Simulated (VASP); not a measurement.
**PtS2: relaxation of the atoms with PBE+D3(BJ)**

System: PtS2, a slab with vacuum.

```
CELL_PARAMETERS angstrom
3.54198 0.00000 0.00000
-1.77099 3.06744 0.00000
0.00000 0.00000 20.48323
ATOMIC_POSITIONS crystal
S 0.66667 0.33333 0.43938
S 0.33333 0.66667 0.56062
Pt 0.00000 0.00000 0.50000
```

```json
{
 "Program": "VASP 6.6.1",
 "Task": "relaxation of the atoms",
 "Functional": "PBE",
 "Dispersion": "D3(BJ)",
 "Potentials or basis": "VASP PAW PBE potentials, release 64 (S, Pt)",
 "Cutoff": "520 eV",
 "k mesh": "9 × 9 × 1",
 "Occupations": "gaussian, width 0.05 eV",
 "Spin": "no spin polarisation",
 "Dipole correction": "yes",
 "Further INCAR settings": "ALGO = Normal; EDIFF = 1e-06; IBRION = 2; EDIFFG = -0.04; NSW = 60"
}
```

```json
{
  "Energy gained by relaxing": "0.0 meV/atom",
  "Ionic steps": "2",
  "Largest force after relaxing": "0.015 eV/Å",
  "Band gap on the k mesh": "1.84 eV (least direct gap 1.92 eV)",
  "Dispersion energy per atom": "-0.276 eV"
}
```

Forces on the atoms (eV/Å):
```
S    0.000  0.000  0.015
S    0.000  0.000 -0.015
Pt   0.000  0.000  0.000
```

The path:
| step | energy change (eV) | largest force (eV/Å) | pressure (GPa) |
| --- | --- | --- | --- |
| 1 | 0.0000 | 0.0403 | -0.13 |
| 2 | -0.0001 | 0.0151 | -0.09 |

Final structure:
```
S Pt
1.0
     3.54198    0.00000    0.00000
    -1.77099    3.06744    0.00000
     0.00000    0.00000   20.48323
S Pt
2 1
Cartesian
  1.7710 1.0225 9.0019
  0.0000 2.0450 11.4813
  3.5420 0.0000 10.2416
```

Levels at points of the mesh, in eV from the valence-band top:
| k point | band 8 | band 9 | band 10 | band 11 | band 12 | band 13 | band 14 | band 15 |
| --- | --- | --- | --- | --- | --- | --- | --- | --- |
| (0.00, 0.00, 0.00) | -0.80 | -0.67 | -0.21 | -0.21 | 3.28 | 3.28 | 5.46 | 5.84 |

Run time: 43 s on 1 thread of Intel(R) Xeon(R) 6975P-C (Granite Rapids), with other jobs on the host, peak memory 0.38 GiB.

Caveat: spin-orbit coupling is left out, which moves the levels of the heavy elements.
